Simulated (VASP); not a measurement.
# Na8Ta8SbO23 (a cell with a defect) in VASP: single point with PBEsol

Aim: the single point of Na8Ta8SbO23 (a cell with a defect) with PBEsol.

Everything below comes from runs of VASP 6.6.1. Logs are shortened: lines on timing, memory, paths and dates and some standing lists are left out, and cuts for length are marked.

### Step 1. The cell of the first run

The cell holds a defect, 40 atoms: a = 7.890 Å, b = 7.890 Å, c = 7.890 Å, α = 90.00°, β = 90.00°, γ = 90.00°.

### Step 2. Single point, PBEsol, collinear spin

Input file INCAR:

```
SYSTEM = Na8Ta8SbO23
PREC = Accurate
ENCUT = 520
EDIFF = 1E-6
ISMEAR = -1
SIGMA = 0.05
LREAL = Auto
LASPH = .TRUE.
NELM = 200
ALGO = Normal
ISIF = 2
LWAVE = .FALSE.
LCHARG = .FALSE.
ISPIN = 2
MAGMOM = 0 0 0 0 0 0 0 0 0.333 0.333 0 0 0 0 0 0 0 0 0 0 0 0 0 0 0 0 0 0 0 0 0 0 0 0 0 0 0 0 0 0.333
LORBIT = 11
LMAXMIX = 4
GGA = PS
ISYM = 0
NBANDS = 174
GGA_COMPAT = .FALSE.
```

Input file KPOINTS:

```
Automatic mesh
0
Gamma
  1 1 1
  0.25 0.25 0.25
```

Input file POSCAR:

```
Na8Ta8SbO23
1.0
    7.8902120000      0.0000000000      0.0000000000
    0.0000000000      7.8902120000      0.0000000000
    0.0000000000      0.0000000000      7.8902120000
Na Ta O Sb
8 8 23 1
Direct
    0.9847090000      0.9988950000      0.9985940000
    0.9569490000      0.9921720000      0.4946510000
    0.9893600000      0.5280980000      0.9992410000
    0.9909350000      0.5073420000      0.4986550000
    0.5016420000      0.0070560000      0.9977910000
    0.5579100000      0.9045440000      0.4979450000
    0.5196810000      0.5066520000      0.9995920000
    0.4829900000      0.5072670000      0.5004730000
    0.2270460000      0.2743760000      0.2193510000
    0.2268010000      0.2770940000      0.7824300000
    0.2512130000      0.7628860000      0.2434390000
    0.2519860000      0.7642610000      0.7579950000
    0.7327410000      0.2476100000      0.2481830000
    0.7344980000      0.2489830000      0.7465840000
    0.7545030000      0.7422220000      0.2436360000
    0.7552340000      0.7433430000      0.7531900000
    0.3298400000      0.2754400000      0.0007530000
    0.2685990000      0.6981910000      0.9985300000
    0.2268380000      0.7813360000      0.4976690000
    0.7186960000      0.2259910000      0.0009260000
    0.7830440000      0.2708690000      0.5005100000
    0.7198960000      0.7717550000      0.9992220000
    0.7771200000      0.7284970000      0.4992510000
    0.9953450000      0.2268410000      0.2102110000
    0.9939960000      0.2341840000      0.7972930000
    0.9961300000      0.7792970000      0.2203310000
    0.9963820000      0.7757710000      0.7761740000
    0.5030450000      0.3064790000      0.2673310000
    0.5036490000      0.3036800000      0.7350850000
    0.4986470000      0.7214590000      0.2715590000
    0.4980030000      0.7270620000      0.7254970000
    0.2654600000      0.9932930000      0.1884310000
    0.2587820000      0.9948510000      0.8140360000
    0.2014940000      0.5032210000      0.2746580000
    0.2050960000      0.5042480000      0.7197920000
    0.7238920000      0.0004190000      0.2735650000
    0.7262760000      0.0011310000      0.7274850000
    0.7815010000      0.5020940000      0.2226820000
    0.7772280000      0.5031770000      0.7781350000
    0.3210630000      0.1328940000      0.5018250000
```

Potentials or basis: VASP PAW PBE potentials, release 64 (Na_pv, Ta_pv, O, Sb).

Launch:

```bash
> cat potpaw_PBE.64/Na_pv/POTCAR potpaw_PBE.64/Ta_pv/POTCAR potpaw_PBE.64/O/POTCAR potpaw_PBE.64/Sb/POTCAR > POTCAR
> mpirun -np 1 vasp_std > vasp.out
```

OUTCAR:

```text
SYSTEM = Na8Ta8SbO23
   PREC = Accurate
   ENCUT = 520
   EDIFF = 1E-6
   ISMEAR = -1
   LREAL = Auto
   LASPH = .TRUE.
   NELM = 200
   ISIF = 2
   ISPIN = 2
   LORBIT = 11
   GGA = PS
   ISYM = 0

 ion  position               nearest neighbor table
   1  0.985  0.999  0.999-
   2  0.957  0.992  0.495-  40 3.08
   3  0.989  0.528  0.999-  15 3.16  16 3.17
   4  0.991  0.507  0.499-
   5  0.502  0.007  0.998-
   6  0.558  0.905  0.498-  23 2.22  31 2.33  36 2.33  30 2.34  37 2.37  40 2.60  15 2.84  16 2.85

   7  0.520  0.507  1.000-  17 2.36
   8  0.483  0.507  0.500-  40 3.22
   9  0.227  0.274  0.219-  24 1.87  34 1.87  17 1.91  28 2.22  32 2.25  40 2.60  10 3.45
  10  0.227  0.277  0.782-  35 1.87  25 1.87  17 1.90  29 2.23  33 2.26  40 2.60   9 3.45
  11  0.251  0.763  0.243-  32 1.87  30 1.99  18 2.00  19 2.02  26 2.03  34 2.10  40 3.60
  12  0.252  0.764  0.758-  33 1.87  18 1.97  31 1.98  27 2.02  19 2.07  35 2.11  40 3.58
  13  0.733  0.248  0.248-  28 1.88  20 1.96  36 1.96  21 2.04  38 2.05  24 2.10
  14  0.734  0.249  0.747-  29 1.87  37 1.96  21 1.99  20 2.02  39 2.05  25 2.09
  15  0.755  0.742  0.244-  38 1.91  26 1.94  22 1.96  23 2.03  30 2.04  36 2.07   6 2.84   3 3.16

  16  0.755  0.743  0.753-  39 1.91  27 1.93  22 1.97  23 2.01  31 2.05  37 2.06   6 2.85   3 3.17

  17  0.330  0.275  0.001-  10 1.90   9 1.91   7 2.36
  18  0.269  0.698  0.999-  12 1.97  11 2.00
  19  0.227  0.781  0.498-  11 2.02  12 2.07  40 2.87
  20  0.719  0.226  0.001-  13 1.96  14 2.02
  21  0.783  0.271  0.501-  14 1.99  13 2.04
  22  0.720  0.772  0.999-  15 1.96  16 1.97
  23  0.777  0.728  0.499-  16 2.01  15 2.03   6 2.22
  24  0.995  0.227  0.210-   9 1.87  13 2.10
  25  0.994  0.234  0.797-  10 1.87  14 2.09
  26  0.996  0.779  0.220-  15 1.94  11 2.03
  27  0.996  0.776  0.776-  16 1.93  12 2.02
  28  0.503  0.306  0.267-  13 1.88   9 2.22  40 2.71
  29  0.504  0.304  0.735-  14 1.87  10 2.23  40 2.70
  30  0.499  0.721  0.272-  11 1.99  15 2.04   6 2.34
  31  0.498  0.727  0.725-  12 1.98  16 2.05   6 2.33
  32  0.265  0.993  0.188-  11 1.87   9 2.25  40 2.74
  33  0.259  0.995  0.814-  12 1.87  10 2.26  40 2.74
  34  0.201  0.503  0.275-   9 1.87  11 2.10
  35  0.205  0.504  0.720-  10 1.87  12 2.11
  36  0.724  0.000  0.274-  13 1.96  15 2.07   6 2.33
  37  0.726  0.001  0.727-  14 1.96  16 2.06   6 2.37
  38  0.782  0.502  0.223-  15 1.91  13 2.05
  39  0.777  0.503  0.778-  16 1.91  14 2.05
  40  0.321  0.133  0.502-   6 2.60  10 2.60   9 2.60  29 2.70  28 2.71  33 2.74  32 2.74  19 2.87
                             2 3.08   8 3.22  12 3.58  11 3.60

IMPORTANT INFORMATION: All symmetrisations will be switched off!
NOSYMM: (Re-)initialisation of all symmetry stuff for point group C_1.

----------------------------------------------------------------------------------------

                                     Primitive cell

  volume of cell :     491.2087

  direct lattice vectors                    reciprocal lattice vectors
     7.890212000  0.000000000  0.000000000     0.126739307  0.000000000  0.000000000
     0.000000000  7.890212000  0.000000000     0.000000000  0.126739307  0.000000000
     0.000000000  0.000000000  7.890212000     0.000000000  0.000000000  0.126739307

  length of vectors
     7.890212000  7.890212000  7.890212000     0.126739307  0.126739307  0.126739307

  position of ions in fractional coordinates (direct lattice)
     0.984709000  0.998895000  0.998594000
     0.956949000  0.992172000  0.494651000
     0.989360000  0.528098000  0.999241000
     0.990935000  0.507342000  0.498655000
     0.501642000  0.007056000  0.997791000
     0.557910000  0.904544000  0.497945000
[... 32 lines left out ...]
     0.777228000  0.503177000  0.778135000
     0.321063000  0.132894000  0.501825000

  ion indices of the primitive-cell ions
   primitive index   ion index
                 1           1
                 2           2
                 3           3
                 4           4
                 5           5
                 6           6
[... 32 lines left out ...]
                39          39
                40          40

----------------------------------------------------------------------------------------

 KPOINTS: Automatic mesh

Automatic generation of k-mesh.
 Grid dimensions read from file:
 generate k-points for:    1    1    1

 Generating k-lattice:

  Cartesian coordinates                     Fractional coordinates (reciprocal lattice)
     0.126739307  0.000000000  0.000000000     1.000000000  0.000000000  0.000000000
     0.000000000  0.126739307  0.000000000     0.000000000  1.000000000  0.000000000
     0.000000000  0.000000000  0.126739307     0.000000000  0.000000000  1.000000000

  Length of vectors
     0.126739307  0.126739307  0.126739307

  Shift w.r.t. Gamma in fractional coordinates (k-lattice)
     0.250000000  0.250000000  0.250000000

 Subroutine IBZKPT returns following result:
 ===========================================

 Found      4 irreducible k-points:

 Following reciprocal coordinates:
            Coordinates               Weight
  0.250000  0.250000  0.250000      2.000000
 -0.250000  0.250000  0.250000      2.000000
 -0.250000 -0.250000  0.250000      2.000000
  0.250000 -0.250000  0.250000      2.000000
   k-points           NKPTS =      4   k-points in BZ     NKDIM =      4   number of bands    NBANDS=    174
   number of dos      NEDOS =    301   number of ions     NIONS =     40
   total plane-waves  NPLWV = 216000
   dimension x,y,z NGX =    60 NGY =   60 NGZ =   60
   dimension x,y,z NGXF=   120 NGYF=  120 NGZF=  120
   ions per type =               8   8  23   1
   NGX,Y,Z   is equivalent  to a cutoff of  12.64, 12.64, 12.64 a.u.
   NGXF,Y,Z  is equivalent  to a cutoff of  25.28, 25.28, 25.28 a.u.
 SYSTEM =  Na8Ta8SbO23
   PREC   = accura    normal or accurate (medium, high low for compatibility)
   ISTART =      0    job   : 0-new  1-cont  2-samecut
   ICHARG =      2    charge: 1-file 2-atom 10-const
   ISPIN  =      2    spin polarized calculation?
   LNONCOLLINEAR =      F non collinear calculations
   LSORBIT =      F    spin-orbit coupling
   LASPH  =      T    aspherical Exc in radial PAW
   ENCUT  =  520.0 eV  38.22 Ry    6.18 a.u.  14.67 14.67 14.67*2*pi/ulx,y,z
   NELM   =    200;   NELMIN=  2; NELMDL= -5     # of ELM steps
   EDIFF  = 0.1E-05   stopping-criterion for ELM
   LREAL  =      T    real-space projection
   EDIFFG = 0.1E-04   stopping-criterion for IOM
   NSW    =      0    number of steps for IOM
   IBRION =     -1    ionic relax: 0-MD 1-quasi-New 2-CG
   NFREE  =      0    steps in history (QN), initial steepest desc. (CG)
   ISIF   =      2    stress and relaxation
   ISYM   =      0    0-nonsym 1-usesym 2-fastsym
   POTIM  = 0.5000    time-step for ionic-motion
   TEBEG  =    0.0;   TEEND  =   0.0 temperature during run
   PSTRESS=    0.0 pullay stress
   NELECT =     287.0000    total number of electrons
   NUPDOWN=      -1.0000    fix difference up-down
   EMIN   =  10.00;   EMAX   =-10.00  energy-range for DOS
   EFERMI =   0.00;   METHOD = LEGACY
   ISMEAR =    -1;   SIGMA  =   0.05  broadening in eV -4-tet -1-fermi 0-gaus
   EFERMI_NEDOS =   21; number of points for ismear=-14 and -15
   IALGO  =     38    algorithm
   IMIX   =      4    mixing-type and parameters
     AMIX     =   0.40;   BMIX     =  1.00
     AMIX_MAG =   1.60;   BMIX_MAG =  1.00
  volume/ion in A,a.u.               =      12.28        82.87
  Fermi-wavevector in a.u.,A,eV,Ry     =   1.368611  2.586300 25.485031  1.873097
  Thomas-Fermi vector in A             =   2.494560
   LORBIT       =     11    0 simple, 1 ext, 2 COOP (PROOUT), +10 PAW based schemes
   GGA     = PS    functional components
   LHFCALC =     F    Hartree Fock is set to
   AEXX    =    0.0000 exact exchange contribution
   IVDW    =     0    specifies the selected vdW correction
   LEPSILON=     F    determine dielectric tensor
   LRPA    =     F    only Hartree local field effects (RPA)
 spin polarized calculation
  energy-cutoff  :      520.00
  volume of cell :      491.21
 maximum number of plane-waves:     13250
 NGX is ok and might be reduce to    60
   NGX = 29   NGY = 29   NGZ = 29

 number of electron     287.0000024 magnetization       0.9824488

 Free energy of the ion-electron system (eV)
  ---------------------------------------------------
  ext. energy  EPLUGINS =         0.00000000
  ---------------------------------------------------
  free energy    TOTEN  =      -333.43976776 eV

  energy without entropy =     -333.43470524  energy(sigma->0) =     -333.43723650

 E-fermi :   4.6269     XC(G=0): -10.8584

 val. band max:        4.3949866835   @ k =  -0.2500  -0.2500   0.2500
 cond. band min:       4.8565280871   @ k =   0.2500  -0.2500   0.2500
 fundamental gap:      0.4615414036
 Fermi energy:         4.6268544259

 spin component 1

 k-point     1 :       0.2500    0.2500    0.2500
  band No.  band energies     occupation
      1     -32.1394      1.00000
      2     -32.0907      1.00000
      3     -32.0685      1.00000
      4     -32.0617      1.00000
      5     -32.0573      1.00000
      6     -32.0394      1.00000
[... 621 lines left out ...]
    154       6.6996      0.00000
    155       6.7906      0.00000
 Fermi energy:         4.6268544259

 spin component 2

 k-point     1 :       0.2500    0.2500    0.2500
  band No.  band energies     occupation
      1     -32.1388      1.00000
      2     -32.0898      1.00000
      3     -32.0673      1.00000
      4     -32.0602      1.00000
      5     -32.0559      1.00000
      6     -32.0385      1.00000
[... 621 lines left out ...]
    154       6.7630      0.00000
    155       6.8014      0.00000
 [bands above 155 left out]

------------------------ aborting loop because EDIFF is reached ----------------------------------------

  FORCE on cell =-STRESS in cart. coord.  units (eV):
  Direction    XX          YY          ZZ          XY          YZ          ZX
  --------------------------------------------------------------------------------------
  -------------------------------------------------------------------------------------
  Total        5.9118161      5.8965396     13.0269819     -0.0567647      0.0926868      0.1011743
  in kB       19.2825951     19.2327676     42.4901610     -0.1851496      0.3023170      0.3300007
  external PRESSURE =      27.0018412 kB  Pullay stress =       0.0000000 kB

 VOLUME and BASIS-vectors are now :
 -----------------------------------------------------------------------------
  energy-cutoff  :      520.00
  volume of cell :      491.21
      direct lattice vectors                 reciprocal lattice vectors
     7.890212000  0.000000000  0.000000000     0.126739307  0.000000000  0.000000000
     0.000000000  7.890212000  0.000000000     0.000000000  0.126739307  0.000000000
     0.000000000  0.000000000  7.890212000     0.000000000  0.000000000  0.126739307

 POSITION                                       TOTAL-FORCE (eV/Angst)
 -----------------------------------------------------------------------------------
      7.76956      7.88149      7.87912        -0.003083      0.002394      0.003691
      7.55053      7.82845      3.90290         0.003841     -0.001858      0.000415
      7.80626      4.16681      7.88422         0.007538     -0.005324      0.001309
      7.81869      4.00304      3.93449         0.001545      0.002360     -0.007431
      3.95806      0.05567      7.87278         0.009057     -0.002225      0.001274
      4.40203      7.13704      3.92889        -0.019733      0.027705      0.002762
[... 32 lines left out ...]
      6.13249      3.97017      6.13965         0.015183     -0.098927     -0.004208
      2.53326      1.04856      3.95951         0.084031     -0.057501     -0.000804
 -----------------------------------------------------------------------------------
    total drift:                                0.022129      0.001042     -0.003488

  FREE ENERGIE OF THE ION-ELECTRON SYSTEM (eV)
  ---------------------------------------------------
  free  energy   TOTEN  =      -333.4397677646 eV

  energy  without entropy=     -333.4347052388  energy(sigma->0) =     -333.43723650

 total charge

# of ion       s       p       d       tot
------------------------------------------
    1        0.043   5.987   0.000   6.029
    2        0.046   5.985   0.000   6.030
    3        0.044   5.986   0.000   6.031
    4        0.043   5.985   0.000   6.028
    5        0.044   5.987   0.000   6.031
    6        0.097   6.037   0.000   6.134
[... 32 lines left out ...]
   39        1.560   3.509   0.000   5.069
   40        1.214   1.407   0.042   2.664
--------------------------------------------------
tot         40.411 180.491  17.448 238.350

 magnetization (x)

# of ion       s       p       d       tot
------------------------------------------
    1        0.000  -0.000   0.000   0.000
    2        0.007   0.004   0.000   0.011
    3        0.000   0.000   0.000   0.000
    4       -0.000  -0.000   0.000  -0.000
    5        0.000   0.000   0.000   0.000
    6       -0.001  -0.000   0.000  -0.001
[... 32 lines left out ...]
   39        0.000   0.001   0.000   0.001
   40        0.003   0.228   0.004   0.235
--------------------------------------------------
tot          0.030   0.401   0.145   0.576
```

It took 42 min on 1 thread of Intel Xeon 8259CL, shared host; peak memory 0.94 GiB.

What came out:

```yaml
Free_energy: -333.4398 eV
Pressure: 2.7 GPa
Largest_force: 0.204 eV/Å
Band_gap_on_the_k_mesh: 0.46 eV
Net_moment: 0.98 μB per cell
Site_moments: Na +0.00, +0.01, -0.00 (each value once); Ta +0.04, +0.03, +0.02, +0.01, +0.00 (each value once); O -0.00, +0.00, +0.02, +0.01, +0.04 (each value once); Sb +0.23 μB
Valence_electrons_inside_the_program's_atomic_spheres: Na 6.03, 6.13 (each value once); Ta 9.03, 8.81, 8.82, 8.83, 8.85, 8.86 (each value once); O 5.11, 5.06, 5.01, 5.04, 5.08, 5.07, 5.05, 5.03 (each value once); Sb 2.66
```

Forces on the atoms (eV/Å):
```
Na  -0.003  0.002  0.004
Na   0.004 -0.002  0.000
Na   0.008 -0.005  0.001
Na   0.002  0.002 -0.007
Na   0.009 -0.002  0.001
Na  -0.020  0.028  0.003
Na   0.000  0.002  0.003
Na   0.005  0.010  0.001
Ta   0.106 -0.101  0.083
Ta   0.094 -0.123 -0.060
Ta  -0.027 -0.118  0.012
Ta  -0.091 -0.127 -0.082
Ta   0.164  0.079  0.083
Ta   0.117  0.035  0.093
Ta  -0.047  0.083  0.064
Ta  -0.075  0.094 -0.023
O    0.084  0.014 -0.043
O    0.024 -0.030 -0.002
O    0.003  0.038  0.068
O   -0.014 -0.020 -0.058
O    0.008 -0.002 -0.020
O   -0.010  0.006 -0.015
O    0.017 -0.019  0.000
O   -0.187 -0.042 -0.064
O   -0.069 -0.038 -0.016
O    0.058 -0.009 -0.002
O    0.075  0.034  0.030
O   -0.139 -0.034  0.041
O   -0.190  0.037 -0.064
O    0.005  0.012 -0.002
O    0.025 -0.032  0.030
O   -0.009  0.186 -0.009
O    0.042  0.134 -0.014
O   -0.021  0.123  0.069
O   -0.010  0.144 -0.008
O   -0.038 -0.064 -0.013
O   -0.001 -0.049 -0.038
O    0.003 -0.089 -0.038
O    0.015 -0.099 -0.004
Sb   0.084 -0.058 -0.001
```

Caveat: the PAW data sets were made with another functional, which shifts forces and pressure a little; spin-orbit coupling is left out, which moves the levels of the heavy elements.
